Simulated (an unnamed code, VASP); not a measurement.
# One calculation of Si3N4, two programs

```
Si N
1.0
     4.13078    0.00000    0.00000
     0.00000    4.13078    0.00000
     0.00000    0.00000    4.13078
Si N
3 4
Direct
  0.00000 0.00000 0.50000
  0.50000 0.00000 0.00000
  0.00000 0.50000 0.00000
  0.23952 0.23952 0.76048
  0.76048 0.76048 0.76048
  0.23952 0.76048 0.23952
  0.76048 0.23952 0.23952
```

Alike in both runs: task relaxation of cell and atoms; functional PBE; dispersion D3(BJ); k mesh 7 × 7 × 7; occupations fermi-dirac, width 0.05 eV; no spin polarisation.

|  | VASP | unnamed code |
| --- | --- | --- |
| version | VASP 6.6.1 | unnamed code |
| potentials or method | VASP PAW PBE potentials, release 64 (Si, N) | unnamed-code PAW |
| plane-wave cutoff (eV) | 600 | 420 |
| valence electrons in the cell | 32 | 32 |

```tsv
	VASP	unnamed code	unnamed code less VASP
gap on the k mesh at the Fermi level, each at its own relaxed structure (eV)	2.73	2.74	+0.009
relaxed volume (Å³/atom)	9.85	9.86	+0.013
relaxed length of the cell vector where the two differ most in proportion (Å)	4.100	4.102	+0.0017
```

Noted on the unnamed code's run: odd divisions of the mesh miss points on the zone boundary, where band edges often lie, so the gap on the mesh can be too wide; the plane-wave basis is chosen anew once the cell has moved, so the energies of steps on either side of that aren't comparable.

Cost of the runs:

|  | VASP | unnamed code |
| --- | --- | --- |
| wall time | not given | 7.9 s |
| run on | 1 core | 4 threads |
| processor | AMD EPYC 7R43 (Zen 3) | Arm Neoverse V1 |
| launch command | `mpirun -np 1 vasp_std > vasp.out` | `dft run input.yaml --threads 4 --pin off --max-ram 11264MiB --backend cpu --events-out ev --progress --plain --runs-dir out` |

Each time is that of a single run on a host shared with other jobs, which can slow it. The unnamed code's time covers its whole relaxation, of 7 steps. The unnamed code was a development build.
